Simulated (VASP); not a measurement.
Wanted: the native input for a VASP 6.6.1 run.

```yaml
Task: single point
Functional: PBE
Potentials_or_basis: VASP PAW PBE potentials, release 64 (Mn_pv, I)
Cutoff: 500 eV
k_mesh: 4 × 4 × 4
Occupations: gaussian, width 0.05 eV
Spin: collinear spin
Starting_moments: "[5.04, -0.11, -0.11, -0.11] μB"
Hubbard_terms: Mn d U = 3.9 eV
Dipole_correction: no
Further_INCAR_settings: ALGO = Normal; EDIFF = 1e-06; NBANDS = 29
```

The structure of MnI3 lies in POSCAR:

```
MnI3
1.0
    5.7493017988      0.0000000000      0.0000000000
    0.0000000000      5.7493017988      0.0000000000
    0.0000000000      0.0000000000      5.7493017988
Mn I
1 3
Direct
    0.0000000000      0.0000000000      0.0000000000
    0.5000000000      0.0000000000      0.0000000000
    0.0000000000      0.0000000000      0.5000000000
    0.0000000000      0.5000000000      0.0000000000
```

The input as run:

INCAR

```
SYSTEM = MnI3
ALGO = Normal ; EDIFF = 1E-6
ENCUT = 500 ; GGA = PE
GGA_COMPAT = .FALSE. ; ISIF = 2
ISMEAR = 0 ; ISPIN = 2
LASPH = .TRUE. ; LCHARG = .FALSE.
LDAU = .TRUE. ; LDAUJ = 0 0
LDAUL = 2 -1 ; LDAUPRINT = 1
LDAUTYPE = 2 ; LDAUU = 3.9 0
LMAXMIX = 4 ; LORBIT = 11
LREAL = .FALSE. ; LWAVE = .FALSE.
MAGMOM = 5.04 -0.11 -0.11 -0.11 ; NBANDS = 29
NELM = 200 ; PREC = Accurate
SIGMA = 0.05
```

KPOINTS

```
k-points
0
G
  4 4 4
  0 0 0
```

Potentials or basis: VASP PAW PBE potentials, release 64 (Mn_pv, I).

Command:

```sh
$ cat potpaw_PBE.64/Mn_pv/POTCAR potpaw_PBE.64/I/POTCAR > POTCAR
$ mpirun -np 1 vasp_std > vasp.out
```

It gave:

| Quantity | Value |
| --- | --- |
| Pressure | -0.1 GPa |
| Net moment | 4.38 μB per cell |
| Site moments | Mn +4.53; I -0.10 μB |
| Valence electrons inside the program's atomic spheres | Mn 11.22; I 4.27 |

Wall time 2.4 min on 1 thread of Intel Xeon 8259CL (shared host), peak memory 0.34 GiB.
